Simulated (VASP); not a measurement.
PbSe2: single point with PBE

PbSe2:

```xyz
3
Lattice="2.1060 1.2159 5.7774 -2.1060 1.2159 5.7774 0.0000 -2.4318 5.7774" Properties=species:S:1:pos:R:3 pbc="T T T"
Pb    0.0000    0.0000    0.0000
Se    0.0000    0.0000    4.0664
Se    0.0000    0.0000   13.2657
```

```json
{"Program": "VASP 6.6.1", "Task": "single point", "Functional": "PBE", "Potentials or basis": "VASP PAW PBE potentials, release 64 (Pb_d, Se)", "Cutoff": "500 eV", "k mesh": "10 × 10 × 10", "Occupations": "gaussian, width 0.05 eV", "Spin": "no spin polarisation", "Dipole correction": "no", "Further INCAR settings": "ALGO = Normal; EDIFF = 1e-06; NBANDS = 20"}
```

| Property | Result |
| --- | --- |
| Pressure | -2.2 GPa |
| Band gap on the k mesh | zero (bands 13 and 14 overlap by 0.61 eV) |

Stress tensor (GPa, compression positive):
```
-2.25  0.00  0.00
 0.00 -2.25  0.00
 0.00  0.00 -2.15
```

Levels at points of the mesh, in eV from the Fermi level:
```tsv
k point	band 11	band 12	band 13	band 14	band 15	band 16
(0.00, 0.00, 0.00)	-0.90	-0.58	-0.58	-0.39	2.95	3.74
(0.50, 0.00, 0.00)	-1.93	-1.69	-1.33	0.61	3.44	5.29
(0.50, 0.50, 0.00)	-1.29	-1.24	-0.06	0.17	2.90	4.15
(0.50, 0.50, 0.50)	-1.25	-0.24	-0.24	1.40	2.53	4.04
```

It took 9.1 min on 1 thread of Intel Xeon 8259CL, on a shared host, peak memory 0.45 GiB.

Caveat: semilocal functionals underestimate gaps, so a narrow gap can read as zero; spin-orbit coupling is left out, which moves the levels of the heavy elements.
